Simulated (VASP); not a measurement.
# InGa2As3 (P3m1) in VASP: further runs, part 2 of 2

VASP 6.6.1.

## 3. Single point, r2SCAN

This run uses another cell than the first one, of 24.63 Å³/atom.

File POSCAR:

```
InGa2As3
1.0
    4.1117372015      0.0000000000      0.0000000000
   -2.0558686008      3.5608688702      0.0000000000
    0.0000000000      0.0000000000     10.0947764989
Ga In As
2 1 3
Direct
    0.0000000000      0.0000000000     -0.0064007175
    0.6666666667      0.3333333333      0.6733864850
    0.3333333333      0.6666666667      0.3348199374
    0.6666666667      0.3333333333      0.9166600773
    0.3333333333      0.6666666667      0.5960576405
    0.0000000000      0.0000000000      0.2354765774
```

File INCAR.step1:

```
SYSTEM = InGa2As3
ALGO = Normal
EDIFF = 1E-4
ENCUT = 520
GGA = PE
ISMEAR = -1
LASPH = .True.
LCHARG = .False.
LREAL = .False.
LWAVE = .True.
NBANDS = 36
NELM = 60
PREC = Accurate
SIGMA = 0.02
```

File INCAR.step2:

```
SYSTEM = InGa2As3
ALGO = Normal
EDIFF = 1E-6
ENCUT = 520
ISIF = 2
ISMEAR = -1
ISTART = 1
LASPH = .True.
LCHARG = .False.
LMIXTAU = .True.
LREAL = .False.
LWAVE = .False.
METAGGA = R2SCAN
NBANDS = 36
NELM = 60
PREC = Accurate
SIGMA = 0.02
```

File KPOINTS:

```
k-points
0
Gamma
  6 6 2
  0 0 0
```

Potentials or basis: VASP PAW PBE potentials, release 64 (Ga_d, In_d, As).

Launch:

```sh
> cat potpaw_PBE.64/Ga_d/POTCAR potpaw_PBE.64/In_d/POTCAR potpaw_PBE.64/As/POTCAR > POTCAR
> cp INCAR.step1 INCAR
> mpirun -np 1 vasp_std > vasp.out
> cp INCAR.step2 INCAR
> mpirun -np 1 vasp_std > vasp.out
```

Run time: 6.8 min. Hardware: 1 thread of Intel Xeon 8259CL, shared host; peak memory 0.34 GiB.

The run converged. Its results:

```
Free energy            : -91.9607 eV
Pressure               : 0.0 GPa
Largest force          : 0.009 eV/Å
Band gap on the k mesh : 0.28 eV
```

Forces in eV/Å, atoms in the order of the input:
```
Ga   0.000  0.000 -0.006
Ga   0.000  0.000  0.009
In   0.000  0.000 -0.006
As   0.000  0.000  0.000
As   0.000  0.000 -0.004
As   0.000  0.000  0.007
```

Levels at points of the mesh, in eV from the valence-band top:
```csv
k point,band 24,band 25,band 26,band 27,band 28,band 29,band 30,band 31
"(0.00, 0.00, 0.00)",-0.90,-0.22,0.00,0.00,0.28,0.89,1.93,3.90
"(0.50, 0.00, 0.00)",-2.67,-2.57,-1.85,-1.43,1.60,1.84,2.22,2.81
"(0.00, 0.00, 0.50)",-0.68,-0.68,-0.18,-0.18,0.86,1.25,2.34,4.24
"(0.50, 0.00, 0.50)",-2.64,-2.25,-1.26,-1.13,1.09,1.78,2.42,3.39
```

Caveat: semilocal functionals underestimate gaps, and a narrow one can read as zero; the PAW data sets were made with another functional, which shifts forces and pressure a little; spin-orbit coupling is left out, which moves the levels of the heavy elements.

## 4. Relaxation of cell and atoms, PBE

This run uses another cell than the first one, of 22.43 Å³/atom.

File INCAR:

```
SYSTEM = InGa2As3
PREC = Accurate
ENCUT = 600
EDIFF = 1E-6
ISMEAR = -1
SIGMA = 0.02
LREAL = .False.
LASPH = .True.
NELM = 80
ALGO = Normal
ISIF = 3
LWAVE = .False.
LCHARG = .False.
GGA = PE
IBRION = 2
NSW = 80
EDIFFG = -0.005
```

File KPOINTS:

```
regular mesh
0
Gamma
  6 6 2
  0 0 0
```

File POSCAR:

```
InGa2As3
1.0
    3.9885313647      0.0000000000      0.0000000000
   -1.9942656824      3.4541694856      0.0000000000
    0.0000000000      0.0000000000      9.7698666667
Ga In As
2 1 3
Direct
    0.0000000000      0.0000000000      0.0000000000
    0.6666666667      0.3333333333      0.6666666667
    0.3333333333      0.6666666667      0.3333333333
    0.6666666667      0.3333333333      0.9166666667
    0.3333333333      0.6666666667      0.5833333333
    0.0000000000      0.0000000000      0.2500000000
```

Launch:

```sh
> cat potpaw_PBE.64/Ga_d/POTCAR potpaw_PBE.64/In_d/POTCAR potpaw_PBE.64/As/POTCAR > POTCAR
> mpirun -np 1 vasp_std > vasp.out
```

Wall time 15 min (1 thread of Intel Xeon 8259CL, shared host); peak memory 0.33 GiB.

Results (log left out):

* Free energy: -24.0836 eV
* Relaxed volume: 25.75 Å³/atom
* Relaxed cell: a = 4.173 Å, b = 4.173 Å, c = 10.246 Å, α = 90.00°, β = 90.00°, γ = 120.00°
* Space group after relaxing (to 0.1 Å): P3m1 (No. 156)
* Energy gained by relaxing: 135.0 meV/atom
* Ionic steps: 14
* Pressure after relaxing: 0.0 GPa
* Band gap on the k mesh: zero (filled and empty bands touch)

Forces on the atoms (eV/Å):
```
Ga   0.000  0.000  0.000
Ga   0.000  0.000  0.001
In   0.000  0.000 -0.002
As   0.000  0.000 -0.002
As   0.000  0.000  0.003
As   0.000  0.000  0.000
```

Step by step:
| step | energy change (eV) | largest force (eV/Å) | pressure (GPa) | volume (Å³) |
| --- | --- | --- | --- | --- |
| 1 | 0.0000 | 1.6894 | 11.26 | 134.60 |
| 2 | -0.6183 | 0.3330 | -3.60 | 167.72 |
| 3 | -0.7514 | 0.5619 | -0.36 | 156.27 |
| 4 | -0.7782 | 0.3374 | -0.18 | 155.50 |
| 5 | -0.7990 | 0.3742 | 0.36 | 153.53 |
| 6 | -0.8005 | 0.3487 | 0.28 | 153.94 |
| 7 | -0.8089 | 0.0967 | -0.09 | 154.75 |
| 8 | -0.8090 | 0.1056 | -0.05 | 154.66 |
| 9 | -0.8099 | 0.0139 | 0.02 | 154.50 |
| 10 | -0.8099 | 0.0094 | 0.00 | 154.51 |
| 11 | -0.8099 | 0.0075 | 0.00 | 154.51 |
| 12 | -0.8099 | 0.0047 | 0.02 | 154.50 |
| 13 | -0.8099 | 0.0023 | 0.03 | 154.48 |
| 14 | -0.8099 | 0.0026 | -0.02 | 154.52 |

Final structure:
```xyz
6
Lattice="4.1730 0.0000 0.0000 -2.0865 3.6139 0.0000 0.0000 0.0000 10.2459" Properties=species:S:1:pos:R:3 pbc="T T T"
Ga    0.0000    0.0000   10.1805
Ga    2.0865    1.2046    6.8965
In    0.0000    2.4093    3.4334
As    2.0865    1.2046    9.3906
As    0.0000    2.4093    6.1034
As    0.0000    0.0000    2.4178
```

Levels at points of the mesh, in eV from the Fermi level:
| k point | band 24 | band 25 | band 26 | band 27 | band 28 | band 29 | band 30 | band 31 |
| --- | --- | --- | --- | --- | --- | --- | --- | --- |
| (0.00, 0.00, 0.00) | -0.80 | -0.43 | -0.16 | 0.00 | 0.00 | 0.50 | 1.41 | 3.60 |
| (0.50, 0.00, 0.00) | -2.45 | -2.38 | -1.66 | -1.31 | 1.42 | 1.59 | 1.85 | 2.35 |
| (0.00, 0.00, 0.50) | -0.59 | -0.59 | -0.17 | -0.17 | 0.47 | 0.80 | 1.75 | 3.90 |
| (0.50, 0.00, 0.50) | -2.37 | -2.04 | -1.13 | -1.02 | 0.67 | 1.57 | 2.13 | 3.04 |

Caveat: semilocal functionals underestimate gaps, and a narrow one can read as zero; spin-orbit coupling is left out, which moves the levels of the heavy elements.

## 5. Single point, PBE

This run uses another cell than the first one, of 24.63 Å³/atom.

File INCAR:

```
PREC     = Accurate       # precision mode
ENCUT    = 520            # plane-wave cutoff, eV
EDIFF    = 1E-6           # SCF threshold, eV
ISMEAR   = -1             # smearing method
SIGMA    = 0.02           # smearing width, eV
LREAL    = F              # projectors in reciprocal space
LASPH    = T              # aspherical terms in the spheres
NELM     = 60             # most SCF steps
ALGO     = Normal         # electronic algorithm
ISIF     = 2              # what is computed and relaxed
LWAVE    = F              # write WAVECAR
LCHARG   = T              # write CHGCAR
GGA      = PE             # functional
LELF     = T              # ELF
LVHAR    = T            
NBANDS   = 36             # bands
```

File KPOINTS:

```
regular mesh
0
Gamma
  12 12 4
```

File POSCAR:

```
InGa2As3
1.0
    4.1117372015      0.0000000000      0.0000000000
   -2.0558686008      3.5608688702      0.0000000000
    0.0000000000      0.0000000000     10.0947764989
Ga In As
2 1 3
Direct
    0.0000000000      0.0000000000     -0.0064007175
    0.6666666667      0.3333333333      0.6733864850
    0.3333333333      0.6666666667      0.3348199374
    0.6666666667      0.3333333333      0.9166600773
    0.3333333333      0.6666666667      0.5960576405
    0.0000000000      0.0000000000      0.2354765774
```

Launch:

```sh
> cat potpaw_PBE.64/Ga_d/POTCAR potpaw_PBE.64/In_d/POTCAR potpaw_PBE.64/As/POTCAR > POTCAR
> mpirun -np 1 vasp_std > vasp.out
```

Run time: 8.8 min. Hardware: 1 thread of Intel Xeon 8259CL, shared host; peak memory 0.51 GiB.

The run converged. Its results:

| Quantity | Value |
| --- | --- |
| Free energy | -24.0671 eV |
| Pressure | 2.6 GPa |
| Largest force | 0.062 eV/Å |
| Band gap on the k mesh | zero (filled and empty bands touch) |

Forces on the atoms (eV/Å):
```
Ga   0.000  0.000 -0.047
Ga   0.000  0.000 -0.043
In   0.000  0.000  0.062
As   0.000  0.000  0.038
As   0.000  0.000 -0.019
As   0.000  0.000  0.009
```

Stress tensor (GPa, compression positive):
```
2.56 0.00 0.00
0.00 2.56 0.00
0.00 0.00 2.82
```

Levels at points of the mesh, in eV from the Fermi level:
```
           k point  band 23  band 24  band 25  band 26  band 27  band 28  band 29  band 30  band 31  band 32
(0.00, 0.00, 0.00)    -0.87    -0.87    -0.27    -0.10    -0.01    -0.01     0.57     1.54     3.59     3.59
(0.50, 0.00, 0.00)    -2.69    -2.61    -2.52    -1.79    -1.39     1.33     1.56     1.90     2.45     4.13
(0.00, 0.00, 0.50)    -1.30    -0.66    -0.66    -0.18    -0.18     0.54     0.92     1.92     3.88     3.92
(0.50, 0.00, 0.50)    -3.17    -2.55    -2.18    -1.22    -1.10     0.75     1.50     2.10     3.07     3.18
```

Caveat: semilocal functionals underestimate gaps, and a narrow one can read as zero; spin-orbit coupling is left out, which moves the levels of the heavy elements.

## 6. The runs side by side

```csv
task,level,cell,k mesh,cutoff (eV),gap on the mesh (eV),pressure (GPa),largest force (eV/Å)
single point,PBE,"a = 4.170, b = 4.170, c = 10.238 Å, angles 90.0, 90.0, 120.0°, 6 atoms, atomic positions A",6 × 6 × 2,520,none,0.1,0.01
single point,r2SCAN,"a = 4.112, b = 4.112, c = 10.095 Å, angles 90.0, 90.0, 120.0°, 6 atoms, atomic positions B",6 × 6 × 2,520,0.28,0.0,0.01
relaxation of cell and atoms,PBE,"relaxed from a = 3.989, b = 3.989, c = 9.770 Å, angles 90.0, 90.0, 120.0°, 6 atoms, atomic positions C",6 × 6 × 2,600,none,0.0,-
single point,PBE,"a = 4.112, b = 4.112, c = 10.095 Å, angles 90.0, 90.0, 120.0°, 6 atoms, atomic positions B",12 × 12 × 4,520,none,2.6,0.06
```

Alike in all rows: potentials or basis VASP PAW PBE potentials, release 64 (Ga_d, In_d, As); no spin polarisation; smearing fermi-dirac 0.02 eV.

Caveats: semilocal functionals underestimate gaps, and a narrow one can read as zero; spin-orbit coupling is left out, which moves the levels of the heavy elements; the PAW data sets were made with another functional, which shifts forces and pressure a little (at least some runs).

Total energies depend on the potentials used, so only differences within one code and one set of settings carry meaning.
